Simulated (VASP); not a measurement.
# TaSi2 in VASP: relaxation of cell and atoms with PBE

Aim: the relaxation of cell and atoms of TaSi2 with PBE.

Program: VASP 6.6.1. These are calculated values, not measurements. Logs are shortened: lines on timing, memory, paths and dates and some standing lists are left out, and cuts for length are marked.

**1. The cell of the first run**

The cell holds a disordered packing, 9 atoms: a = 5.077 Å, b = 5.446 Å, c = 4.798 Å, α = 84.31°, β = 89.42°, γ = 90.28°.

**2. Relaxation of cell and atoms, PBE**

INCAR reads:

```
SYSTEM = TaSi2
ALGO     = Normal         ! electronic algorithm
EDIFF    = 1E-7           ! SCF threshold, eV
EDIFFG   = -0.04          ! ionic threshold
ENCUT    = 500            ! plane-wave cutoff, eV
GGA      = PE             ! functional
GGA_COMPAT= .False.      
IBRION   = 2              ! ionic algorithm
ISIF     = 3              ! what is computed and relaxed
ISMEAR   = 0              ! smearing method
ISYM     = 0            
LASPH    = .True.         ! aspherical terms in the spheres
LCHARG   = .False.        ! write CHGCAR
LREAL    = .False.        ! projectors in reciprocal space
LWAVE    = .False.        ! write WAVECAR
NELM     = 120            ! most SCF steps
NELMIN   = 4            
NSW      = 90             ! ionic steps
PREC     = Accurate       ! precision mode
SIGMA    = 0.1            ! smearing width, eV
```

KPOINTS reads:

```
k-points
0
Gamma
  3 3 3
  0 0 0
```

POSCAR reads:

```
TaSi2
1.0
    5.0764450000     -0.0135230000      0.0252530000
   -0.0135230000      5.4396860000      0.2530540000
    0.0252530000      0.2530540000      4.7908660000
Ta Si
3 6
Direct
    0.8542559521      0.3248473695      0.4961360447
    0.0519610365      0.0670375816      0.0228490093
    0.3803321217      0.0161705238      0.5221360624
    0.5543992390      0.2822112430      0.0147171332
    0.3236567813      0.5261050670      0.2655006223
    0.5833874267      0.7960432220      0.0257605517
    0.8784502808      0.8146119112      0.5787814858
    0.9406255889      0.5728797267      0.9688061418
    0.3060423384      0.5203955596      0.7269944287
```

Potentials or basis: VASP PAW PBE potentials, release 64 (Ta_sv_GW, Si).

Run with:

```bash
cat potpaw_PBE.64/Ta_sv_GW/POTCAR potpaw_PBE.64/Si/POTCAR > POTCAR
mpirun -np 1 vasp_std > vasp.out
```

OUTCAR:

```text
SYSTEM = TaSi2
   EDIFF = 1E-7
   EDIFFG = -0.04
   ENCUT = 500
   GGA = PE
   IBRION = 2
   ISIF = 3
   ISMEAR = 0
   ISYM = 0
   LASPH = .True.
   LREAL = .False.
   NELM = 120
   NELMIN = 4
   NSW = 90
   PREC = Accurate

 ion  position               nearest neighbor table
   1  0.854  0.325  0.496-   7 2.74   7 2.77   8 2.78   8 2.79   5 2.79   4 2.81   9 2.81   4 2.89
                             3 2.92   2 2.95   2 2.96   5 3.09   3 3.16   9 3.21
   2  0.052  0.067  0.023-   8 2.78   4 2.79   6 2.79   7 2.79   4 2.80   8 2.80   3 2.92   3 2.95
                             1 2.95   1 2.96   7 3.00   9 3.00   6 3.08   5 3.18
   3  0.380  0.016  0.522-   7 2.77   7 2.77   6 2.80   9 2.80   4 2.84   1 2.92   2 2.92   5 2.94
                             2 2.95   6 2.95   4 3.03   9 3.03   5 3.06   1 3.16
   4  0.554  0.282  0.015-   9 2.21   5 2.21   8 2.51   6 2.65   2 2.79   2 2.80   1 2.81   6 2.81
                             3 2.84   1 2.89   3 3.03
   5  0.324  0.526  0.266-   6 2.20   4 2.21   9 2.21   8 2.42   9 2.59   1 2.79   3 2.94   3 3.06
                             1 3.09   2 3.18
   6  0.583  0.796  0.026-   5 2.20   8 2.22   9 2.60   7 2.60   4 2.65   2 2.79   3 2.80   4 2.81
                             3 2.95   7 3.07   2 3.08
   7  0.878  0.815  0.579-   8 2.20   6 2.60   1 2.74   9 2.76   3 2.77   3 2.77   1 2.77   2 2.79
                             2 3.00   6 3.07
   8  0.941  0.573  0.969-   7 2.20   9 2.21   6 2.22   5 2.42   4 2.51   1 2.78   2 2.78   1 2.79
                             2 2.80
   9  0.306  0.520  0.727-   4 2.21   5 2.21   8 2.21   5 2.59   6 2.60   7 2.76   3 2.80   1 2.81
                             2 3.00   3 3.03   1 3.21

IMPORTANT INFORMATION: All symmetrisations will be switched off!
NOSYMM: (Re-)initialisation of all symmetry stuff for point group C_1.

----------------------------------------------------------------------------------------

                                     Primitive cell

  volume of cell :     131.9667

  direct lattice vectors                    reciprocal lattice vectors
     5.076445000 -0.013523000  0.025253000     0.196994991  0.000539358 -0.001066864
    -0.013523000  5.439686000  0.253054000     0.000539358  0.184288445 -0.009736976
     0.025253000  0.253054000  4.790866000    -0.001066864 -0.009736976  0.209250462

  length of vectors
     5.076525822  5.445585641  4.797610975     0.196998618  0.184546283  0.209479600

  position of ions in fractional coordinates (direct lattice)
     0.854255952  0.324847369  0.496136045
     0.051961037  0.067037582  0.022849009
     0.380332122  0.016170524  0.522136062
     0.554399239  0.282211243  0.014717133
     0.323656781  0.526105067  0.265500622
     0.583387427  0.796043222  0.025760552
     0.878450281  0.814611911  0.578781486
     0.940625589  0.572879727  0.968806142
     0.306042338  0.520395560  0.726994429

  ion indices of the primitive-cell ions
   primitive index   ion index
                 1           1
                 2           2
                 3           3
                 4           4
                 5           5
                 6           6
                 7           7
                 8           8
                 9           9

----------------------------------------------------------------------------------------

 KPOINTS: k-points

Automatic generation of k-mesh.
 Grid dimensions read from file:
 generate k-points for:    3    3    3

 Generating k-lattice:

  Cartesian coordinates                     Fractional coordinates (reciprocal lattice)
     0.065664997  0.000179786 -0.000355621     0.333333333 -0.000000000 -0.000000000
     0.000179786  0.061429482 -0.003245659    -0.000000000  0.333333333  0.000000000
    -0.000355621 -0.003245659  0.069750154     0.000000000  0.000000000  0.333333333

  Length of vectors
     0.065666206  0.061515428  0.069826533

  Shift w.r.t. Gamma in fractional coordinates (k-lattice)
     0.000000000  0.000000000  0.000000000

 Subroutine IBZKPT returns following result:
 ===========================================

 Found     14 irreducible k-points:

 Following reciprocal coordinates:
            Coordinates               Weight
  0.000000  0.000000  0.000000      1.000000
  0.333333  0.000000 -0.000000      2.000000
 -0.000000  0.333333 -0.000000      2.000000
  0.333333  0.333333 -0.000000      2.000000
 -0.333333  0.333333 -0.000000      2.000000
  0.000000  0.000000  0.333333      2.000000
  0.333333  0.000000  0.333333      2.000000
 -0.333333 -0.000000  0.333333      2.000000
  0.000000  0.333333  0.333333      2.000000
  0.333333  0.333333  0.333333      2.000000
 -0.333333  0.333333  0.333333      2.000000
  0.000000 -0.333333  0.333333      2.000000
  0.333333 -0.333333  0.333333      2.000000
 -0.333333 -0.333333  0.333333      2.000000
   k-points           NKPTS =     14   k-points in BZ     NKDIM =     14   number of bands    NBANDS=     37
   number of dos      NEDOS =    301   number of ions     NIONS =      9
   total plane-waves  NPLWV =  57600
   dimension x,y,z NGX =    40 NGY =   40 NGZ =   36
   dimension x,y,z NGXF=    80 NGYF=   80 NGZF=   72
   ions per type =               3   6
   NGX,Y,Z   is equivalent  to a cutoff of  13.10, 12.21, 12.47 a.u.
   NGXF,Y,Z  is equivalent  to a cutoff of  26.20, 24.42, 24.95 a.u.
 SYSTEM =  TaSi2
   PREC   = accura    normal or accurate (medium, high low for compatibility)
   ISTART =      0    job   : 0-new  1-cont  2-samecut
   ICHARG =      2    charge: 1-file 2-atom 10-const
   ISPIN  =      1    spin polarized calculation?
   LNONCOLLINEAR =      F non collinear calculations
   LSORBIT =      F    spin-orbit coupling
   LASPH  =      T    aspherical Exc in radial PAW
   ENCUT  =  500.0 eV  36.75 Ry    6.06 a.u.   9.26  9.93  8.75*2*pi/ulx,y,z
   NELM   =    120;   NELMIN=  4; NELMDL= -5     # of ELM steps
   EDIFF  = 0.1E-06   stopping-criterion for ELM
   LREAL  =      F    real-space projection
   EDIFFG = -.4E-01   stopping-criterion for IOM
   NSW    =     90    number of steps for IOM
   IBRION =      2    ionic relax: 0-MD 1-quasi-New 2-CG
   NFREE  =      1    steps in history (QN), initial steepest desc. (CG)
   ISIF   =      3    stress and relaxation
   ISYM   =      0    0-nonsym 1-usesym 2-fastsym
   POTIM  = 0.5000    time-step for ionic-motion
   TEBEG  =    0.0;   TEEND  =   0.0 temperature during run
   PSTRESS=    0.0 pullay stress
   NELECT =      63.0000    total number of electrons
   NUPDOWN=      -1.0000    fix difference up-down
   EMIN   =  10.00;   EMAX   =-10.00  energy-range for DOS
   EFERMI =   0.00;   METHOD = LEGACY
   ISMEAR =     0;   SIGMA  =   0.10  broadening in eV -4-tet -1-fermi 0-gaus
   EFERMI_NEDOS =   21; number of points for ismear=-14 and -15
   IALGO  =     38    algorithm
   IMIX   =      4    mixing-type and parameters
     AMIX     =   0.40;   BMIX     =  1.00
     AMIX_MAG =   1.60;   BMIX_MAG =  1.00
  volume/ion in A,a.u.               =      14.66        98.95
  Fermi-wavevector in a.u.,A,eV,Ry     =   1.279480  2.417867 22.273688  1.637070
  Thomas-Fermi vector in A             =   2.411963
   LORBIT       =      0    0 simple, 1 ext, 2 COOP (PROOUT), +10 PAW based schemes
   GGA     = PE    functional components
   LHFCALC =     F    Hartree Fock is set to
   AEXX    =    0.0000 exact exchange contribution
   IVDW    =     0    specifies the selected vdW correction
   LEPSILON=     F    determine dielectric tensor
   LRPA    =     F    only Hartree local field effects (RPA)
 conjugate gradient relaxation of ions
 non-spin polarized calculation
 Gauss-broadening in eV      SIGMA  =   0.10
  energy-cutoff  :      500.00
  volume of cell :      131.97
 maximum number of plane-waves:      3361
 NGX is ok and might be reduce to    40

--------------------------------------- Ionic step        1  -------------------------------------------

 number of electron      62.9999999 magnetization

 Free energy of the ion-electron system (eV)
  ---------------------------------------------------
  ext. energy  EPLUGINS =         0.00000000
  ---------------------------------------------------
  free energy    TOTEN  =       -72.24939552 eV

  energy without entropy =      -72.21468526  energy(sigma->0) =      -72.23204039

------------------------ aborting loop because EDIFF is reached ----------------------------------------

  FORCE on cell =-STRESS in cart. coord.  units (eV):
  Direction    XX          YY          ZZ          XY          YZ          ZX
  --------------------------------------------------------------------------------------
  -------------------------------------------------------------------------------------
  Total        7.6385236      4.8032766     13.4624344     -3.7594772     -2.1669526     -2.3228303
  in kB       92.7375871     58.3154952    163.4443706    -45.6429626    -26.3084812    -28.2009573
  external PRESSURE =     104.8324843 kB  Pullay stress =       0.0000000 kB
[... 28 lines left out ...]
  energy  without entropy=      -72.2146852578  energy(sigma->0) =      -72.23204039

--------------------------------------- Ionic step        2  -------------------------------------------

 number of electron      63.0000000 magnetization

 E-fermi :   9.7457     XC(G=0): -11.5344

 val. band max:        9.7439955503   @ k =   0.3333  -0.3333   0.3333
 cond. band min:       9.7690415533   @ k =   0.3333   0.3333  -0.0000
 fundamental gap:      0.0250460030
 Fermi energy:         9.7457367711

 k-point     1 :       0.0000    0.0000    0.0000
  band No.  band energies     occupation
      1     -58.7537      2.00000
      2     -58.7245      2.00000
      3     -58.5757      2.00000
      4     -25.2992      2.00000
      5     -25.2514      2.00000
      6     -25.2268      2.00000
[... 628 lines left out ...]
  FREE ENERGIE OF THE ION-ELECTRON SYSTEM (eV)
  ---------------------------------------------------
  free  energy   TOTEN  =       -73.7136731742 eV

  energy  without entropy=      -73.6825659996  energy(sigma->0) =      -73.69811959

[... ionic steps 4 to 28 ...]

--------------------------------------- Ionic step       29  -------------------------------------------

 number of electron      62.9999997 magnetization

------------------------ aborting loop because EDIFF is reached ----------------------------------------

  FORCE on cell =-STRESS in cart. coord.  units (eV):
  Direction    XX          YY          ZZ          XY          YZ          ZX
  --------------------------------------------------------------------------------------
  -------------------------------------------------------------------------------------
  Total        0.1461991      0.0625908      0.0022398     -0.0007971      0.0116528      0.0213622
  in kB        1.6812181      0.7197635      0.0257568     -0.0091661      0.1340019      0.2456546
  external PRESSURE =       0.8089128 kB  Pullay stress =       0.0000000 kB
[... 71 lines left out ...]
  energy  without entropy=      -75.3033983322  energy(sigma->0) =      -75.31128159

--------------------------------------- Ionic step       31  -------------------------------------------

 number of electron      62.9999997 magnetization

 Free energy of the ion-electron system (eV)
  ---------------------------------------------------
  ext. energy  EPLUGINS =         0.00000000
  ---------------------------------------------------
  free energy    TOTEN  =       -75.31959369 eV

  energy without entropy =      -75.30392732  energy(sigma->0) =      -75.31176051

 E-fermi :  10.3691     XC(G=0): -11.8743

 val. band max:       10.3613030525   @ k =  -0.0000   0.3333  -0.0000
 cond. band min:      10.3795918019   @ k =  -0.3333   0.3333  -0.0000
 fundamental gap:      0.0182887493
 Fermi energy:        10.3691053413

 k-point     1 :       0.0000    0.0000    0.0000
  band No.  band energies     occupation
      1     -57.5585      2.00000
      2     -57.4134      2.00000
      3     -57.3437      2.00000
      4     -24.2232      2.00000
      5     -24.1387      2.00000
      6     -24.0837      2.00000
[... 585 lines left out ...]
  FREE ENERGIE OF THE ION-ELECTRON SYSTEM (eV)
  ---------------------------------------------------
  free  energy   TOTEN  =       -75.3195936927 eV

  energy  without entropy=      -75.3039273176  energy(sigma->0) =      -75.31176051

 reached required accuracy - stopping structural energy minimisation
```

Run time: 23 min. Hardware: 1 thread of Intel Xeon 6975P-C (Granite Rapids), shared host; peak memory 0.27 GiB.

Results:

- Free energy: -75.3196 eV
- Relaxed volume: 15.51 Å³/atom
- Relaxed cell: a = 4.860 Å, b = 6.047 Å, c = 4.858 Å, α = 90.07°, β = 89.72°, γ = 102.05°
- Space group after relaxing (to 0.1 Å): Pm (No. 6)
- Energy gained by relaxing: 341.1 meV/atom
- Ionic steps: 31
- Pressure after relaxing: -0.1 GPa
- Largest force after relaxing: 0.032 eV/Å
- Band gap on the k mesh: zero (an odd number of electrons rules out a gap without spin polarisation)

Forces on the atoms (eV/Å):
```
Ta   0.005  0.022 -0.019
Ta   0.026 -0.020  0.003
Ta   0.007  0.001  0.012
Si  -0.009  0.002  0.015
Si  -0.014 -0.018 -0.012
Si  -0.017  0.006 -0.006
Si   0.028  0.012  0.005
Si  -0.022 -0.016 -0.005
Si  -0.004  0.009  0.008
```

Step by step:
```
step  energy change (eV)  largest force (eV/Å)  pressure (GPa)  volume (Å³)
   1              0.0000                4.5299           10.48       131.97
   2             -1.1570                1.4594          -11.82       150.98
   3             -1.4643                1.1615           -6.80       144.04
   4             -1.8500                1.1656            3.02       134.83
   5             -1.8670                0.8927            1.10       136.27
   6             -2.0385                0.6723            0.76       136.07
   7             -2.1328                1.2711            1.38       135.60
   8             -2.1426                1.0453            1.06       135.73
   9             -2.2816                0.7648            0.08       136.73
  10             -2.4499                0.9406           -1.42       139.50
  11             -2.5650                0.8734           -0.71       139.31
  12             -2.6403                1.0275            0.58       138.97
  13             -2.7545                0.7401           -0.40       139.52
  14             -2.8145                0.7939           -1.41       140.31
  15             -2.8860                0.6104            0.26       138.80
  16             -2.9174                0.5584            2.35       137.07
  17             -2.9782                0.4338            0.68       138.48
  18             -2.9949                0.3581           -0.71       139.78
  19             -3.0176                0.2573           -0.21       139.40
  20             -3.0314                0.3023            0.59       138.82
  21             -3.0474                0.1861           -0.31       139.56
  22             -3.0508                0.1719           -0.90       140.08
  23             -3.0616                0.1367            0.19       139.13
  24             -3.0620                0.1621            0.43       138.91
  25             -3.0672                0.0840            0.05       139.27
  26             -3.0673                0.0798            0.00       139.34
  27             -3.0685                0.0549           -0.05       139.39
  28             -3.0688                0.0540           -0.07       139.44
  29             -3.0696                0.0410            0.08       139.33
  30             -3.0698                0.0518            0.20       139.25
  31             -3.0702                0.0323           -0.08       139.61
```

Final structure:
```yaml
crystal:
  lattice:
    - [4.82621, -0.56805, 0.02231]
    - [-0.56198, 6.02081, -0.01048]
    - [0.00163, 0.00270, 4.85790]
  atoms:
    - { symbol: Ta, position: [0.85762, 0.39860, 0.51364] }
    - { symbol: Ta, position: [0.05154, 0.05844, 0.01481] }
    - { symbol: Ta, position: [0.39752, 0.02937, 0.51254] }
    - { symbol: Si, position: [0.61468, 0.22854, 0.01278] }
    - { symbol: Si, position: [0.35197, 0.45946, 0.27361] }
    - { symbol: Si, position: [0.47651, 0.82399, 0.01162] }
    - { symbol: Si, position: [0.85680, 0.84788, 0.51463] }
    - { symbol: Si, position: [0.91824, 0.61816, 0.01278] }
    - { symbol: Si, position: [0.34824, 0.45587, 0.75527] }
```

Levels at points of the mesh, in eV from the Fermi level:
| k point | band 27 | band 28 | band 29 | band 30 | band 31 | band 32 | band 33 | band 34 | band 35 | band 36 |
| --- | --- | --- | --- | --- | --- | --- | --- | --- | --- | --- |
| (0.00, 0.00, 0.00) | -1.57 | -0.81 | -0.77 | -0.62 | -0.48 | 0.72 | 0.83 | 1.27 | 1.81 | 1.93 |

Caveat: the k points lie up to 0.44 Å⁻¹ apart in the final cell, too coarse for converged energies and pressures of a metal; spin-orbit coupling is left out, which moves the levels of the heavy elements; an odd number of electrons without spin polarisation forces a metal; a magnetic or distorted state may lie lower.
